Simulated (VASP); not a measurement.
B16As15 (a cell with a defect), 31 atoms in the cell. The cell holds a defect, 31 atoms: a = 8.330 Å, b = 8.330 Å, c = 8.330 Å, α = 109.47°, β = 109.47°, γ = 109.47°. 

* Program: VASP 6.6.1
* Task: single point
* Functional: PBE
* Potentials or basis: VASP PAW PBE potentials, release 64 (B, As)
* Cutoff: 420 eV
* k mesh: 1 × 1 × 1
* Occupations: fermi-dirac, width 0.01 eV
* Spin: collinear spin
* Fixed moment: 1 μB
* Dipole correction: no
* Further INCAR settings: LREAL = Auto; ALGO = Normal; EDIFF = 1e-06; NBANDS = 86

Potentials or basis: VASP PAW PBE potentials, release 64 (B, As).

Launch:

```console
$ cat potpaw_PBE.64/B/POTCAR potpaw_PBE.64/As/POTCAR > POTCAR
$ mpirun -np 1 vasp_gam > vasp.out
```

Hardware: 1 thread of Intel(R) Xeon(R) Processor (Emerald Rapids), with other jobs on the host.

Question: Estimate the wall time of this run.

Answer: It took 3.7 min on 1 thread of Intel(R) Xeon(R) Processor (Emerald Rapids), on a shared host, peak memory 0.53 GiB. Counts: scf iterations 16, k points 1.
